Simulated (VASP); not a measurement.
Set up this calculation in VASP 6.6.1, as the native input.

* Task: single point
* Functional: PBE
* Potentials or basis: VASP PAW PBE potentials, release 64 (V_sv, O)
* Cutoff: 520 eV
* k mesh: 5 × 5 × 8
* Occupations: fermi-dirac, width 0.1 eV
* Spin: collinear spin, antiferromagnetic start
* Starting moments: [1.0, -1.0, 0.0, 0.0, 0.0, 0.0] μB
* Dipole correction: no
* k mesh for the DOS: 8 × 8 × 12
* Occupations for the DOS: tetrahedron
* Further INCAR settings: ALGO = Normal; EDIFF = 1e-06; NBANDS = 38

Crystal: VO2.

```
V O
1.0
     4.62431    0.00000    0.00000
     0.00000    4.62431    0.00000
     0.00000    0.00000    3.03980
V O
2 4
Direct
  0.00000 0.00000 0.00000
  0.50000 0.50000 0.50000
  0.30400 0.30400 0.00000
  0.69600 0.69600 0.00000
  0.80400 0.19600 0.50000
  0.19600 0.80400 0.50000
```

One way to write it, as run:

POSCAR

```
VO2
1.0
    4.6243121200      0.0000000000      0.0000000000
    0.0000000000      4.6243121200      0.0000000000
    0.0000000000      0.0000000000      3.0397993300
V O
2 4
Direct
    0.0000000000      0.0000000000      0.0000000000
    0.5000000000      0.5000000000      0.5000000000
    0.3040000000      0.3040000000      0.0000000000
    0.6960000000      0.6960000000      0.0000000000
    0.8040000000      0.1960000000      0.5000000000
    0.1960000000      0.8040000000      0.5000000000
```

INCAR.step1

```
SYSTEM = VO2
ALGO = Normal
EDIFF = 1E-6
ENCUT = 520
GGA = PE
GGA_COMPAT = .False.
ISIF = 2
ISMEAR = -1
ISPIN = 2
LASPH = .True.
LCHARG = .True.
LMAXMIX = 4
LORBIT = 11
LREAL = .False.
LWAVE = .False.
MAGMOM = 1 -1 0 0 0 0
NBANDS = 38
NEDOS = 2001
NELM = 200
PREC = Accurate
SIGMA = 0.1
```

KPOINTS.step1

```
k-points
0
Gamma
  5 5 8
  0 0 0
```

INCAR.step2

```
SYSTEM = VO2
ALGO = Normal
EDIFF = 1E-6
ENCUT = 520
GGA = PE
GGA_COMPAT = .False.
ICHARG = 11
ISIF = 2
ISMEAR = -5
ISPIN = 2
LASPH = .True.
LCHARG = .False.
LMAXMIX = 4
LORBIT = 11
LREAL = .False.
LWAVE = .False.
MAGMOM = 1 -1 0 0 0 0
NBANDS = 38
NEDOS = 1001
NELM = 200
PREC = Accurate
SIGMA = 0.1
```

KPOINTS.step2

```
k-points
0
Gamma
  8 8 12
  0 0 0
```

Potentials or basis: VASP PAW PBE potentials, release 64 (V_sv, O).

Run with:

```console
$ cat potpaw_PBE.64/V_sv/POTCAR potpaw_PBE.64/O/POTCAR > POTCAR
$ cp INCAR.step1 INCAR
$ cp KPOINTS.step1 KPOINTS
$ mpirun -np 1 vasp_std > vasp.out
$ cp INCAR.step2 INCAR
$ cp KPOINTS.step2 KPOINTS
$ mpirun -np 1 vasp_std > vasp.out
```

It gave:

```
Net moment                                            : 0.00 μB per cell
Site moments                                          : V +0.74, -0.74; O +0.01, -0.01 (each value once) μB
Valence electrons inside the program's atomic spheres : V 11.30; O 5.00
```

Run time: 8.8 min on 1 thread of Intel Xeon 8259CL (shared host), peak memory 0.44 GiB.
